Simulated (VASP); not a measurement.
# Ga16HO24 (a cell with a defect) in VASP: single point with PBE

Aim: the single point of Ga16HO24 (a cell with a defect) with PBE.

Program: VASP 6.6.1. These are calculated values, not measurements. Logs are shortened: lines on timing, memory, paths and dates and some standing lists are left out, and cuts for length are marked.

## (1) The cell of the first run

The cell holds a defect, 41 atoms: a = 5.399 Å, b = 10.798 Å, c = 10.798 Å, α = 55.86°, β = 55.86°, γ = 55.86°.

## (2) Single point, PBE

INCAR

```
  ALGO = Normal
  EDIFF = 1E-6
  ENCUT = 520
  GGA = PE
  GGA_COMPAT = False
  ISIF = 2
  ISMEAR = -1
  LASPH = True
  LCHARG = False
  LREAL = Auto
  LWAVE = False
  NBANDS = 202
  NELECT = 354.0
  NELM = 120
  PREC = Accurate
  SIGMA = 0.01
```

KPOINTS

```
Automatic mesh
0
Gamma
  2 2 2
  0.5 0.5 0.5
```

POSCAR

```
Ga16HO24
1.0
    2.5289754500      1.4601046700      4.5413080100
   -5.0579508900      2.9202093400      9.0826160100
    0.0000000000     -5.8404185800      9.0826160400
Ga O H
16 24 1
Direct
    0.8413179100      0.4328747300      0.4249204700
    0.6536983600      0.3041949000      0.3232895900
    0.1657638500      0.0684241200      0.0680391200
    0.3760976200      0.1815095700      0.1687985500
    0.8655162600      0.4248395300      0.9282307200
    0.6538689500      0.3269351900      0.8126507800
    0.1444928000      0.0743262700      0.5685426800
    0.3533006500      0.1726618700      0.6798512400
    0.8549933600      0.9338714000      0.4279131000
    0.6428734400      0.8249919300      0.3198426000
    0.1485688500      0.5699931500      0.0723380900
    0.3537760500      0.6736733700      0.1834007600
    0.8720142200      0.9246371300      0.9236848800
    0.6446526800      0.8149938700      0.8303821200
    0.1383473300      0.5740691200      0.5726625100
    0.3554815500      0.6793262700      0.6769487800
    0.7645840900      0.2230408600      0.0230070500
    0.4283462900      0.0209858100      0.3742325500
    0.0584735800      0.3761521700      0.2229666200
    0.2097015300      0.2864826900      0.4840687000
    1.0236680600      0.1299104500      0.2396405700
    0.5590039400      0.4668950300      0.1287878700
    0.7437319100      0.2206936900      0.5257462400
    0.4506251200      0.0248663100      0.8753385200
    0.0533703300      0.3747912700      0.7223560600
    0.2709043400      0.2843487000      0.9564934700
    0.9449421800      0.1249484600      0.7767697100
    0.5461769600      0.4794646800      0.6216752500
    0.7511404000      0.7186340500      0.0280153500
    0.4435457000      0.5251996200      0.3777004100
    0.0584591200      0.8744709500      0.2249356800
    0.2441749100      0.7775886000      0.4741757100
    0.9442975900      0.6264040900      0.2775228500
    0.5865335500      0.9661845200      0.1158620400
    0.7474545300      0.7251462500      0.5264876100
    0.4523772400      0.5290960600      0.8732996800
    0.0525906800      0.8749360600      0.7243145800
    0.2536239700      0.7687294300      0.9793309400
    0.9493427900      0.6233593700      0.7779518000
    0.5352322600      0.9614857400      0.6452943600
   -0.3855516900      0.1201893400      0.4129337600
```

Potentials or basis: VASP PAW PBE potentials, release 64 (Ga_d, O, H).

Launch:

```bash
$ cat potpaw_PBE.64/Ga_d/POTCAR potpaw_PBE.64/O/POTCAR potpaw_PBE.64/H/POTCAR > POTCAR
$ mpirun -np 1 vasp_std > vasp.out
```

OUTCAR:

```text
EDIFF = 1E-6
   ENCUT = 520
   GGA = PE
   ISIF = 2
   ISMEAR = -1
   LASPH = True
   LREAL = Auto
   NELECT = 354.0
   NELM = 120
   PREC = Accurate

 ion  position               nearest neighbor table
   1  0.841  0.433  0.425-  20 1.90  33 1.95  28 1.95  30 2.03  19 2.08  23 2.15
   2  0.654  0.304  0.323-  41 1.74  22 1.95  21 2.00  20 2.07  23 2.08  19 2.20  30 2.26
   3  0.166  0.068  0.068-  24 1.90  21 1.92  31 1.97  17 1.98  34 2.12  26 2.19   4 2.90
   4  0.376  0.182  0.169-  21 1.90  17 1.91  18 1.96  19 1.98  26 2.17  34 2.20   3 2.90
   5  0.866  0.425  0.928-  26 1.92  39 1.95  22 1.97  17 2.07  25 2.11  36 2.12   6 2.90
   6  0.654  0.327  0.813-  26 1.89  28 1.94  27 1.95  25 2.05  36 2.13  17 2.16   5 2.90
   7  0.144  0.074  0.569-  18 1.96  23 1.96  37 1.98  20 2.10  27 2.12  40 2.14   8 2.85
   8  0.353  0.173  0.680-  24 1.95  23 1.95  25 1.98  27 2.07  40 2.08  20 2.11   7 2.85
   9  0.855  0.934  0.428-  41 1.64  32 1.94  40 2.06  31 2.12  35 2.15  21 2.17  18 2.23
  10  0.643  0.825  0.320-  34 1.93  33 1.95  32 1.98  18 2.01  35 2.12  31 2.13
  11  0.149  0.570  0.072-  19 1.92  36 1.95  29 1.96  38 2.06  22 2.12  33 2.12  12 2.88
  12  0.354  0.674  0.183-  30 1.92  31 1.96  29 1.97  33 2.08  38 2.09  22 2.13  11 2.88
  13  0.872  0.925  0.924-  34 1.89  27 1.94  38 1.95  37 2.06  24 2.13  29 2.15  14 2.88
  14  0.645  0.815  0.830-  40 1.89  39 1.94  38 1.94  29 2.04  24 2.11  37 2.13  13 2.88
  15  0.138  0.574  0.573-  35 1.94  30 1.95  25 1.96  28 2.09  32 2.10  39 2.10  16 2.89
  16  0.355  0.679  0.677-  35 1.94  37 1.95  36 1.96  28 2.08  39 2.10  32 2.11  15 2.89
  17  0.765  0.223  0.023-   4 1.91   3 1.98   5 2.07   6 2.16
  18  0.428  0.021  0.374-   7 1.96   4 1.96  10 2.01   9 2.23
  19  0.058  0.376  0.223-  11 1.92   4 1.98   1 2.08   2 2.20
  20  0.210  0.286  0.484-   1 1.90   2 2.07   7 2.10   8 2.11
  21  0.024  0.130  0.240-   4 1.90   3 1.92   2 2.00   9 2.17
  22  0.559  0.467  0.129-   2 1.95   5 1.97  11 2.12  12 2.13
[... 16 lines left out ...]
  39  0.949  0.623  0.778-  14 1.94   5 1.95  15 2.10  16 2.10
  40  0.535  0.961  0.645-  14 1.89   9 2.06   8 2.08   7 2.14
  41  0.614  0.120  0.413-   9 1.64   2 1.74

  LATTYP: Found a base centered monoclinic cell.
 ALAT       =    14.7964817495
 B/A-ratio  =     0.6836693984
 C/A-ratio  =     0.3648959286
 COS(beta)  =    -0.0893299994

  Lattice vectors:

 A1 = (   7.5869263400,  -1.4601046700,  -4.5413080000)
 A2 = (   2.5289754500,   7.3005232500,  -4.5413080300)
 A3 = (   2.5289754500,   1.4601046700,   4.5413080100)

Analysis of symmetry for initial positions (statically):
=====================================================================
 Subroutine PRICEL returns:
 Original cell was already a primitive cell.

 Routine SETGRP: Setting up the symmetry group for a
 base centered monoclinic supercell.

 Subroutine GETGRP returns: Found  1 space group operations
 (whereof  1 operations were pure point group operations)
 out of a pool of  4 trial point group operations.

The static configuration has the point symmetry C_1 .

Analysis of symmetry for dynamics (positions and initial velocities):
=====================================================================
 Subroutine PRICEL returns:
 Original cell was already a primitive cell.

 Routine SETGRP: Setting up the symmetry group for a
 base centered monoclinic supercell.

 Subroutine GETGRP returns: Found  1 space group operations
 (whereof  1 operations were pure point group operations)
 out of a pool of  4 trial point group operations.

The dynamic configuration has the point symmetry C_1 .

 Subroutine INISYM returns: Found  1 space group operations
 (whereof  1 operations are pure point group operations),
 and found     1 'primitive' translations

----------------------------------------------------------------------------------------

                                     Primitive cell

  volume of cell :     402.4582

  direct lattice vectors                    reciprocal lattice vectors
     2.528975450  1.460104670  4.541308010     0.197708523  0.114147069  0.073400291
    -5.057950890  2.920209340  9.082616010    -0.098854261  0.057073535  0.036700146
     0.000000000 -5.840418580  9.082616040    -0.000000000 -0.114147069  0.036700146

  length of vectors
     5.399175948 10.798351883 10.798351880     0.239803703  0.119901852  0.119901852

  position of ions in fractional coordinates (direct lattice)
     0.841317910  0.432874730  0.424920470
     0.653698360  0.304194900  0.323289590
     0.165763850  0.068424120  0.068039120
     0.376097620  0.181509570  0.168798550
     0.865516260  0.424839530  0.928230720
     0.653868950  0.326935190  0.812650780
[... 33 lines left out ...]
     0.535232260  0.961485740  0.645294360
     0.614448310  0.120189340  0.412933760

  ion indices of the primitive-cell ions
   primitive index   ion index
                 1           1
                 2           2
                 3           3
                 4           4
                 5           5
                 6           6
[... 33 lines left out ...]
                40          40
                41          41

----------------------------------------------------------------------------------------

 KPOINTS: Automatic mesh

Automatic generation of k-mesh.
 Grid dimensions read from file:
 generate k-points for:    2    2    2

 Generating k-lattice:

  Cartesian coordinates                     Fractional coordinates (reciprocal lattice)
     0.098854261  0.057073535  0.036700146     0.500000000  0.000000000  0.000000000
    -0.049427131  0.028536767  0.018350073     0.000000000  0.500000000  0.000000000
    -0.000000000 -0.057073534  0.018350073     0.000000000  0.000000000  0.500000000

  Length of vectors
     0.119901852  0.059950926  0.059950926

  Shift w.r.t. Gamma in fractional coordinates (k-lattice)
     0.500000000  0.500000000  0.500000000

 Subroutine IBZKPT returns following result:
 ===========================================

 Found      4 irreducible k-points:

 Following reciprocal coordinates:
            Coordinates               Weight
  0.250000  0.250000  0.250000      2.000000
 -0.250000  0.250000  0.250000      2.000000
  0.250000 -0.250000  0.250000      2.000000
 -0.250000 -0.250000  0.250000      2.000000
   k-points           NKPTS =      4   k-points in BZ     NKDIM =      4   number of bands    NBANDS=    202
   number of dos      NEDOS =    301   number of ions     NIONS =     41
   total plane-waves  NPLWV = 256000
   dimension x,y,z NGX =    40 NGY =   80 NGZ =   80
   dimension x,y,z NGXF=    80 NGYF=  160 NGZF=  160
   ions per type =              16  24   1
   NGX,Y,Z   is equivalent  to a cutoff of  12.32, 12.32, 12.32 a.u.
   NGXF,Y,Z  is equivalent  to a cutoff of  24.63, 24.63, 24.63 a.u.
 SYSTEM =  unknown system
   PREC   = accura    normal or accurate (medium, high low for compatibility)
   ISTART =      0    job   : 0-new  1-cont  2-samecut
   ICHARG =      2    charge: 1-file 2-atom 10-const
   ISPIN  =      1    spin polarized calculation?
   LNONCOLLINEAR =      F non collinear calculations
   LSORBIT =      F    spin-orbit coupling
   LASPH  =      T    aspherical Exc in radial PAW
   ENCUT  =  520.0 eV  38.22 Ry    6.18 a.u.  10.04 20.08 20.08*2*pi/ulx,y,z
   NELM   =    120;   NELMIN=  2; NELMDL= -5     # of ELM steps
   EDIFF  = 0.1E-05   stopping-criterion for ELM
   LREAL  =      T    real-space projection
   EDIFFG = 0.1E-04   stopping-criterion for IOM
   NSW    =      0    number of steps for IOM
   IBRION =     -1    ionic relax: 0-MD 1-quasi-New 2-CG
   NFREE  =      0    steps in history (QN), initial steepest desc. (CG)
   ISIF   =      2    stress and relaxation
   ISYM   =      2    0-nonsym 1-usesym 2-fastsym
   POTIM  = 0.5000    time-step for ionic-motion
   TEBEG  =    0.0;   TEEND  =   0.0 temperature during run
   PSTRESS=    0.0 pullay stress
   NELECT =     354.0000    total number of electrons
   NUPDOWN=      -1.0000    fix difference up-down
   EMIN   =  10.00;   EMAX   =-10.00  energy-range for DOS
   EFERMI =   0.00;   METHOD = LEGACY
   ISMEAR =    -1;   SIGMA  =   0.01  broadening in eV -4-tet -1-fermi 0-gaus
   EFERMI_NEDOS =   21; number of points for ismear=-14 and -15
   IALGO  =     38    algorithm
   IMIX   =      4    mixing-type and parameters
     AMIX     =   0.40;   BMIX     =  1.00
     AMIX_MAG =   1.60;   BMIX_MAG =  1.00
  volume/ion in A,a.u.               =       9.82        66.24
  Fermi-wavevector in a.u.,A,eV,Ry     =   1.568564  2.964157 33.475691  2.460394
  Thomas-Fermi vector in A             =   2.670577
   LORBIT       =      0    0 simple, 1 ext, 2 COOP (PROOUT), +10 PAW based schemes
   GGA     = PE    functional components
   LHFCALC =     F    Hartree Fock is set to
   AEXX    =    0.0000 exact exchange contribution
   IVDW    =     0    specifies the selected vdW correction
   LEPSILON=     F    determine dielectric tensor
   LRPA    =     F    only Hartree local field effects (RPA)
 non-spin polarized calculation
  energy-cutoff  :      520.00
  volume of cell :      402.46
 maximum number of plane-waves:     10842
   NGX = 21   NGY = 41   NGZ = 41

 number of electron     353.9999974 magnetization

 Free energy of the ion-electron system (eV)
  ---------------------------------------------------
  ext. energy  EPLUGINS =         0.00000000
  ---------------------------------------------------
  free energy    TOTEN  =      -230.29918872 eV

  energy without entropy =     -230.29918872  energy(sigma->0) =     -230.29918872

 E-fermi :   6.7313     XC(G=0): -12.0274

 val. band max:        6.4697446397   @ k =  -0.2500  -0.2500   0.2500
 cond. band min:       8.0319031669   @ k =   0.2500   0.2500   0.2500
 fundamental gap:      1.5621585272
 Fermi energy:         6.7312503220

 k-point     1 :       0.2500    0.2500    0.2500
  band No.  band energies     occupation
      1     -14.4243      2.00000
      2     -13.6889      2.00000
      3     -13.6337      2.00000
      4     -13.5894      2.00000
      5     -13.5302      2.00000
      6     -13.5109      2.00000
[... 757 lines left out ...]
    188      11.0928      0.00000
    189      11.3021      0.00000
 [bands above 189 left out]

------------------------ aborting loop because EDIFF is reached ----------------------------------------

  FORCE on cell =-STRESS in cart. coord.  units (eV):
  Direction    XX          YY          ZZ          XY          YZ          ZX
  --------------------------------------------------------------------------------------
  -------------------------------------------------------------------------------------
  Total       21.4315908     28.2758164     21.1611810      4.4818057      0.2067059      1.9330157
  in kB       85.3186926    112.5654047     84.2421971     17.8419701      0.8228916      7.6952932
  external PRESSURE =      94.0420981 kB  Pullay stress =       0.0000000 kB

 VOLUME and BASIS-vectors are now :
 -----------------------------------------------------------------------------
  energy-cutoff  :      520.00
  volume of cell :      402.46
      direct lattice vectors                 reciprocal lattice vectors
     2.528975450  1.460104670  4.541308010     0.197708523  0.114147069  0.073400291
    -5.057950890  2.920209340  9.082616010    -0.098854261  0.057073535  0.036700146
     0.000000000 -5.840418580  9.082616040    -0.000000000 -0.114147069  0.036700146

 POSITION                                       TOTAL-FORCE (eV/Angst)
 -----------------------------------------------------------------------------------
     -0.06179      0.01078     11.61171         0.088215     -0.014629      0.015126
      0.11458     -0.04537      8.66785         0.128844     -0.179381     -0.168150
      0.07313      0.04447      1.99223        -0.023622     -0.037425      0.047326
      0.03308      0.09333      4.88969        -0.010981     -0.069730      0.001316
      0.04005     -2.91689     16.21999         0.007785     -0.030500      0.018160
     -0.00000     -2.83678     13.31984         0.019407     -0.022285     -0.012477
[... 33 lines left out ...]
     -3.50956     -0.17955     17.02442         0.056495     -0.239941      0.025634
      0.94601     -1.16357      7.63255         0.088161      0.034756      0.006951
 -----------------------------------------------------------------------------------
    total drift:                                0.011922      0.005325     -0.015208

  FREE ENERGIE OF THE ION-ELECTRON SYSTEM (eV)
  ---------------------------------------------------
  free  energy   TOTEN  =      -230.2991887188 eV

  energy  without entropy=     -230.2991887188  energy(sigma->0) =     -230.29918872
```

It took 36 min on 1 thread of Intel Xeon 8259CL, shared host; peak memory 0.69 GiB.

What came out:

```
Free energy   : -230.2992 eV
Largest force : 0.347 eV/Å
```

Forces on the atoms (eV/Å):
```
Ga   0.088 -0.015  0.015
Ga   0.129 -0.179 -0.168
Ga  -0.024 -0.037  0.047
Ga  -0.011 -0.070  0.001
Ga   0.008 -0.030  0.018
Ga   0.019 -0.022 -0.012
Ga   0.040  0.108  0.027
Ga   0.047  0.074 -0.045
Ga  -0.317  0.075  0.122
Ga  -0.044 -0.007  0.019
Ga   0.010 -0.012 -0.011
Ga  -0.004 -0.004  0.016
Ga  -0.006  0.012  0.018
Ga  -0.049  0.067 -0.041
Ga  -0.022  0.025 -0.020
Ga  -0.010  0.029  0.018
O   -0.013  0.044 -0.020
O    0.006 -0.022 -0.124
O   -0.014  0.004  0.000
O   -0.212 -0.077  0.004
O    0.167  0.236  0.074
O   -0.029  0.043  0.018
O   -0.010  0.006  0.079
O   -0.006 -0.002  0.017
O   -0.020 -0.012  0.020
O    0.012  0.044  0.000
O   -0.015 -0.016 -0.007
O   -0.004 -0.029  0.037
O    0.006  0.010  0.002
O    0.003  0.013 -0.009
O    0.031  0.011 -0.035
O    0.050 -0.019 -0.015
O   -0.011  0.012 -0.007
O    0.021  0.014 -0.030
O    0.022 -0.007 -0.003
O    0.003  0.011 -0.006
O    0.001 -0.031 -0.006
O   -0.009 -0.042 -0.022
O    0.021  0.001 -0.005
O    0.056 -0.240  0.026
H    0.088  0.035  0.007
```

Caveat: the k points lie up to 0.58 Å⁻¹ apart; the cell carries a net charge on a neutralising background, which shifts energy and pressure; the cell is charged against a uniform background, so pressure and absolute levels hang on convention.
